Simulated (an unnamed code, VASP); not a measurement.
RbH6Pt: VASP beside the unnamed code

INCAR

```
SYSTEM = RbH6Pt
PREC = Accurate
ENCUT = 520
EDIFF = 1E-6
ISMEAR = 0
SIGMA = 0.1
LREAL = .FALSE.
LASPH = .TRUE.
NELM = 80
ALGO = Normal
ISIF = 2
LWAVE = .FALSE.
LCHARG = .FALSE.
GGA = PE
NBANDS = 22
```

Contents of KPOINTS:

```
regular mesh
0
G
  6 6 4
  0 0 0
```

The input POSCAR:

```
RbH6Pt
1.0
    4.5337683500      0.0000000000      0.0000000000
   -2.2668841800      3.9263585700      0.0000000000
    0.0000000000      0.0000000000      5.3713102600
Rb H Pt
1 6 1
Direct
    0.0000000000      0.0000000000      0.0000000000
    0.5821506100      0.4178493900      0.0000000000
    0.5821506100      0.1643012200      0.0000000000
    0.8356987800      0.4178493900      0.0000000000
    0.4178493900      0.5821506100      0.0000000000
    0.4178493900      0.8356987800      0.0000000000
    0.1643012200      0.5821506100      0.0000000000
    0.0000000000      0.0000000000      0.5000000000
```

Input for the unnamed code:

```yaml
crystal:
  lattice:
    - [4.53376835, 0.0, 0.0]
    - [-2.26688418, 3.92635857, 0.0]
    - [0.0, 0.0, 5.37131026]
  atoms:
    - { symbol: Rb, position: [0.0, 0.0, 0.0] }
    - { symbol: H, position: [0.58215061, 0.41784939, 0.0] }
    - { symbol: H, position: [0.58215061, 0.16430122, 0.0] }
    - { symbol: H, position: [0.83569878, 0.41784939, 0.0] }
    - { symbol: H, position: [0.41784939, 0.58215061, 0.0] }
    - { symbol: H, position: [0.41784939, 0.83569878, 0.0] }
    - { symbol: H, position: [0.16430122, 0.58215061, 0.0] }
    - { symbol: Pt, position: [0.0, 0.0, 0.5] }
basis:
  ecutwfc: 420
kpoints:
  mp_grid: { grid: [6, 6, 4] }
hamiltonian:
  xc: pbe
scf:
  occupations: { method: gaussian, width: 0.1 }
  lower_state_search: "off"
output:
  forces: true
  stress: true
  eigenvalues: true
```

Alike in both runs: task single point; functional PBE; k mesh 6 × 6 × 4; occupations gaussian, width 0.1 eV; no spin polarisation.

|  | VASP | unnamed code |
| --- | --- | --- |
| version | VASP 6.6.1 | unnamed code |
| potentials or method | VASP PAW PBE potentials, release 64 (Rb_sv, H, Pt) | scalar-relativistic, plane waves, PAW |
| plane-wave cutoff (eV) | 520 | 420 |
| valence electrons in the cell | 25 | 33 |

```csv
,VASP,unnamed code,unnamed code less VASP
gap on the k mesh at the Fermi level (eV),none,none,-
pressure (GPa),6.6,6.4,-0.20
"traceless stress, the component that is largest in VASP (GPa)",-0.93,-1.21,-0.288
rms of the force components (eV/Å),0.916,0.923,+0.0074
```

Atom by atom the forces differ by 0.007 eV/Å (rms over components). A gap of «none» marks a metal or a gap that the smearing closes. The functional is the same, so the differences come from potentials, cutoffs and numerics. VASP's potentials hold 25 valence electrons a cell and the unnamed code's 33, so a difference there can come from the potentials and not from the codes.

Spin-orbit coupling is off throughout.

Cost of the runs:

|  | VASP | unnamed code |
| --- | --- | --- |
| wall time | not given | 3.7 s |
| run on | 1 core | 1 thread |
| processor | virtual AMD Turin | Arm Neoverse V1 |
| launch command | `mpirun -np 1 vasp_std > vasp.out` | `dft run input.yaml --threads 1 --pin off --max-ram 2560MiB --backend cpu --events-out ev --progress --plain --runs-dir out` |

Each time is that of a single run on a shared host, so it is rough. A run may also have computed things that aren't shown. The unnamed code was a development build. These times show the scale of the cost.
